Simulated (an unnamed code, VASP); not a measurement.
# Two plane-wave programs on KCl

Contents of INCAR:

```
SYSTEM = KCl
PREC = Accurate
ENCUT = 520
EDIFF = 1E-6
ISMEAR = 0
SIGMA = 0.05
LREAL = .FALSE.
LASPH = .TRUE.
NELM = 80
ALGO = Normal
ISIF = 2
LWAVE = .FALSE.
LCHARG = .FALSE.
GGA = PE
NBANDS = 24
```

Contents of KPOINTS:

```
Automatic mesh
0
G
  6 6 6
  0 0 0
```

Contents of POSCAR:

```
KCl
1.0
    0.0000000000     -3.1153024831     -3.3387468480
   -3.1153024831      0.0000000000     -3.3387468480
    3.1153024831      3.1153024831     -6.6774936960
K Cl
2 2
Direct
   -0.0940348669      0.1212228875      0.0000000000
    0.5940348669      0.3787771125      0.5000000000
    0.7500000000      0.7500000000      0.7500000000
    0.2500000000      0.2500000000      0.2500000000
```

Input for the unnamed code:

```yaml
crystal:
  lattice:
    - [0.0, -3.1153024831, -3.338746848]
    - [-3.1153024831, 0.0, -3.338746848]
    - [3.1153024831, 3.1153024831, -6.677493696]
  atoms:
    - { symbol: K, position: [-0.0940348669, 0.1212228875, 0.0] }
    - { symbol: K, position: [0.5940348669, 0.3787771125, 0.5] }
    - { symbol: Cl, position: [0.75, 0.75, 0.75] }
    - { symbol: Cl, position: [0.25, 0.25, 0.25] }
basis:
  ecutwfc: 420
kpoints:
  mp_grid: { grid: [6, 6, 6] }
hamiltonian:
  xc: pbe
  pseudopotentials: { kind: paw }
scf:
  occupations: { method: gaussian, width: 0.05 }
output:
  forces: true
  stress: true
  eigenvalues: true
  write_density: true
  write_potential: true
  elf: true
  volumetric_format: npy
```

Change from the starting cell: mode 4 frozen in at -0.497 Å, strain +e along z and -e/2 along x and y +0.0467.

Alike in both runs: task single point; functional PBE; k mesh 6 × 6 × 6; occupations gaussian, width 0.05 eV; no spin polarisation.

|  | VASP | unnamed code |
| --- | --- | --- |
| version | VASP 6.6.1 | unnamed code |
| potentials or method | VASP PAW PBE potentials, release 64 (K_sv, Cl) | scalar-relativistic, plane waves, PAW |
| plane-wave cutoff (eV) | 520 | 420 |
| valence electrons in the cell | 32 | 32 |

```tsv
	VASP	unnamed code	unnamed code less VASP
gap on the k mesh at the Fermi level (eV)	5.00	5.00	+0.001
least direct gap on the mesh (eV)	5.00	5.00	+0.001
pressure (GPa)	2.2	2.1	-0.05
traceless stress, the component that is largest in VASP (GPa)	-3.00	-2.95	+0.057
rms of the force components (eV/Å)	0.388	0.381	-0.0065
```

Atom by atom the forces differ by 0.006 eV/Å (rms over components). The functional is the same, so the differences come from potentials, cutoffs and numerics.

Cost of the runs:

- unnamed code: 38 s of wall time on 1 thread of an Arm Neoverse N1, started by `dft run input.yaml --threads 1 --pin off --max-ram 2048MiB --backend cpu --events-out ev --progress --plain --runs-dir out`.

Each time is that of a single run on a shared host, so it is rough. A run may also have computed things that aren't shown. The unnamed code was a development build.
